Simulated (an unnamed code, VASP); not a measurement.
One calculation of ZrB2, two programs

The input INCAR:

```
SYSTEM = ZrB2
AGGAC = 1.0
AGGAX = 1.0
ALDAC = 0.0
ALDAX = 1.0
ALGO = Normal
EDIFF = 1E-6
ENCUT = 520
GGA = B5
ISIF = 2
ISMEAR = -1
LASPH = .TRUE.
LCHARG = .FALSE.
LREAL = .FALSE.
LWAVE = .FALSE.
NBANDS = 16
NELM = 60
PREC = Accurate
SIGMA = 0.05
```

KPOINTS

```
k-points
0
G
  6 6 4
  0 0 0
```

File POSCAR:

```
ZrB2
1.0
    3.1700000000      0.0000000000      0.0000000000
   -1.5850000000      2.7453005300      0.0000000000
    0.0000000000      0.0000000000      3.5330000000
Zr B
1 2
Direct
    0.0000000000      0.0000000000      0.0000000000
    0.6666666667      0.3333333333      0.5000000000
    0.3333333333      0.6666666667      0.5000000000
```

Contents of input.yaml:

```yaml
crystal:
  lattice:
    - [3.17, 0.0, 0.0]
    - [-1.585, 2.74530053, 0.0]
    - [0.0, 0.0, 3.533]
  atoms:
    - { symbol: Zr, position: [0.0, 0.0, 0.0] }
    - { symbol: B, position: [0.6666666667, 0.3333333333, 0.5] }
    - { symbol: B, position: [0.3333333333, 0.6666666667, 0.5] }
hamiltonian:
  xc: blyp
  pseudopotentials: { kind: paw }
kpoints:
  mp_grid: { grid: [6, 6, 4] }
  band_path:
    path:
      - [[0.0, 0.0, 0.0], [0.5, 0.0, 0.0], [0.3333333333, 0.3333333333, 0.0], [0.0, 0.0, 0.0], [0.0, 0.0, 0.5], [0.5, 0.0, 0.5], [0.3333333333, 0.3333333333, 0.5], [0.0, 0.0, 0.5]]
      - [[0.5, 0.0, 0.5], [0.5, 0.0, 0.0]]
      - [[0.3333333333, 0.3333333333, 0.0], [0.3333333333, 0.3333333333, 0.5]]
    npoints: 14
scf:
  occupations: { method: fermi_dirac, width: 0.05 }
  n_extra_bands: 7
output:
  forces: true
  stress: true
  eigenvalues: true
  fatbands: false
```

Alike in both runs: functional BLYP; k mesh 6 × 6 × 4; occupations fermi-dirac, width 0.05 eV; no spin polarisation.

```csv
,VASP,unnamed code
version,VASP 6.6.1,unnamed code
potentials or method,"VASP PAW PBE potentials, release 64 (Zr_sv, B)",unnamed-code PAW
plane-wave cutoff (eV),520,420
valence electrons in the cell,18,18
task,single point,band structure
```

VASP gave:

| Item | Value |
| --- | --- |
| gap on the k mesh at the Fermi level (eV) | none |
| pressure (GPa) | 7.9 |
| traceless stress, the component that is largest in VASP (GPa) | 1.89 |

Task: Estimate the unnamed code's values.

Result: gap on the k mesh at the Fermi level (eV): none; pressure (GPa): 7.5; traceless stress, the component that is largest in VASP (GPa): 1.76.

VASP's potentials were made for PBE, not for BLYP. A gap of «none» marks a metal or a gap that the smearing closes. The functional is the same, so the differences come from potentials, cutoffs and numerics.

The k mesh is coarse, so the values compare programs but aren't converged.

Time and hardware:

- unnamed code: 1.5 s of wall time on 2 threads of an Arm Neoverse V1, started by `dft run input.yaml --threads 2 --pin off --max-ram 5632MiB --backend cpu --events-out ev --progress --plain --runs-dir out`.

Each time is that of a single run on a host shared with other jobs, which can slow it. A time includes anything else that the run computed. The unnamed code was a development build. These times show the scale of the cost.
